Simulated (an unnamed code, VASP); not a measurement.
**Mg in VASP and in the unnamed code**

File INCAR:

```
ALGO = Normal ; EDIFF = 1E-8
ENCUT = 520 ; GGA = PS
GGA_COMPAT = False ; ISIF = 2
ISMEAR = -1 ; LASPH = True
LCHARG = False ; LEFG = True
LREAL = False ; LWAVE = False
NBANDS = 9 ; NELM = 120
PREC = Accurate ; SIGMA = 0.08
```

The input KPOINTS:

```
k-points
0
Gamma
  12 12 7
```

The input POSCAR:

```
Mg
1.0
    3.2092715325      0.0000000000      0.0000000000
   -1.6046357662      2.7793106748      0.0000000000
    0.0000000000      0.0000000000      5.3666399000
Mg
2
Direct
    0.3333333333      0.6666666667      0.2500000000
    0.6666666667      0.3333333333      0.7500000000
```

Input for the unnamed code:

```yaml
crystal:
  lattice:
    - [3.2092715325, 0.0, 0.0]
    - [-1.6046357662, 2.7793106748, 0.0]
    - [0.0, 0.0, 5.3666399]
  atoms:
    - { symbol: Mg, position: [0.3333333333, 0.6666666667, 0.25] }
    - { symbol: Mg, position: [0.6666666667, 0.3333333333, 0.75] }
kpoints:
  mp_grid: { grid: [12, 12, 7] }
scf:
  occupations: { method: fermi_dirac, width: 0.08 }
hamiltonian:
  xc: pbesol
  pseudopotentials: { kind: all_electron, datasets: crystal }
output:
  forces: true
  stress: true
  eigenvalues: true
  efg: { contact_densities: true }
```

Change from the starting cell: zz strain of +3 %, crystal datasets.

Alike in both runs: task electric field gradients; functional PBEsol; k mesh 12 × 12 × 7; occupations fermi-dirac, width 0.08 eV; no spin polarisation.

```csv
,VASP,unnamed code
version,VASP 6.6.1,unnamed code
potentials or method,"VASP PAW PBE potentials, release 64 (Mg), cutoff 520 eV","all-electron PAW with datasets made for the crystal, scalar-relativistic"
```

VASP gave:

- pressure (GPa): -2.0
- traceless stress, the component that is largest in VASP (GPa): -1.33
- size of Vzz on the site where it differs most (V/Å²): 2.4

Question: Estimate the unnamed code's values.

Answer: Pressure (GPa): -2.0; traceless stress, the component that is largest in VASP (GPa): -1.32; size of Vzz on the site where it differs most (V/Å²): 2.3.

VASP's potentials were made for PBE, not for PBEsol. The unnamed code ran all-electron here, and VASP with PAW potentials.

Run times:

- unnamed code: 1.6 s of wall time on 1 thread of an Arm Neoverse V2, started by `dft run input.yaml --threads 1 --pin off --max-ram 3072MiB --backend cpu --events-out ev --progress --plain --runs-dir out`.

Each time is that of a single run on a host shared with other jobs, which can slow it. A time includes anything else that the run computed. The unnamed code was a development build. These times show the scale of the cost.
